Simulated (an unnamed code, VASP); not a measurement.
# Two plane-wave programs on Ir

Contents of INCAR:

```
ALGO     = Fast           # electronic algorithm
EDIFF    = 1E-6           # SCF threshold, eV
ENCUT    = 520            # plane-wave cutoff, eV
GGA      = PS             # functional
ISIF     = 2              # what is computed and relaxed
ISMEAR   = 0              # smearing method
LASPH    = T              # aspherical terms in the spheres
LCHARG   = F              # write CHGCAR
LREAL    = F              # projectors in reciprocal space
LWAVE    = F              # write WAVECAR
NBANDS   = 10             # bands
NELM     = 100            # most SCF steps
PREC     = Accurate       # precision mode
SIGMA    = 0.15           # smearing width, eV
```

Contents of KPOINTS:

```
k-points
0
Gamma
  22 22 22
```

The input POSCAR:

```
Ir
1.0
    0.0000000000      1.8621090000      1.9197000000
    1.8621090000      0.0000000000      1.9197000000
    1.8621090000      1.8621090000      0.0000000000
Ir
1
Direct
    0.0000000000      0.0000000000      0.0000000000
```

Input for the unnamed code:

```yaml
crystal:
  lattice:
    - [0.0, 1.862109, 1.9197]
    - [1.862109, 0.0, 1.9197]
    - [1.862109, 1.862109, 0.0]
  atoms:
    - { symbol: Ir, position: [0.0, 0.0, 0.0] }
basis:
  ecutwfc: 420
kpoints:
  mp_grid: { grid: [22, 22, 22] }
hamiltonian:
  xc: pbesol
scf:
  occupations: { method: gaussian, width: 0.15 }
output:
  forces: true
  stress: true
  eigenvalues: true
```

Change from the starting cell: strain -0.030 along x and y, +0.000 along z, atoms carried along.

Alike in both runs: task single point; functional PBEsol; k mesh 22 × 22 × 22; occupations gaussian, width 0.15 eV; no spin polarisation.

```csv
,VASP,unnamed code
version,VASP 6.6.1,unnamed code
potentials or method,"VASP PAW PBE potentials, release 64 (Ir)","scalar-relativistic, plane waves, PAW"
plane-wave cutoff (eV),520,420
valence electrons in the cell,9,17
```

```csv
,VASP,unnamed code,unnamed code less VASP
gap on the k mesh at the Fermi level (eV),none,none,-
pressure (GPa),26.3,24.2,-2.06
"traceless stress, the component that is largest in VASP (GPa)",-9.23,-9.24,-0.015
```

VASP's potentials were made for PBE, not for PBEsol. A gap of «none» marks a metal or a gap that the smearing closes. VASP's potentials hold 9 valence electrons a cell and the unnamed code's 17, so a difference there can come from the potentials and not from the codes.

Spin-orbit coupling is off throughout.

Time and hardware:

|  | unnamed code | VASP |
| --- | --- | --- |
| wall time | 7.6 s | not given |
| run on | 1 thread | 1 core |
| processor | Intel Xeon Platinum 8259CL (Skylake/Cascade Lake) | Intel Xeon 6975P-C (Granite Rapids) |
| launch command | `dft run input.yaml --threads 1 --pin off --max-ram 2560MiB --backend cpu --events-out ev --progress --plain --runs-dir out` | `mpirun -np 1 vasp_std > vasp.out` |

Each time is that of a single run on a host shared with other jobs, which can slow it. A run may also have computed things that aren't shown. The unnamed code was a development build.
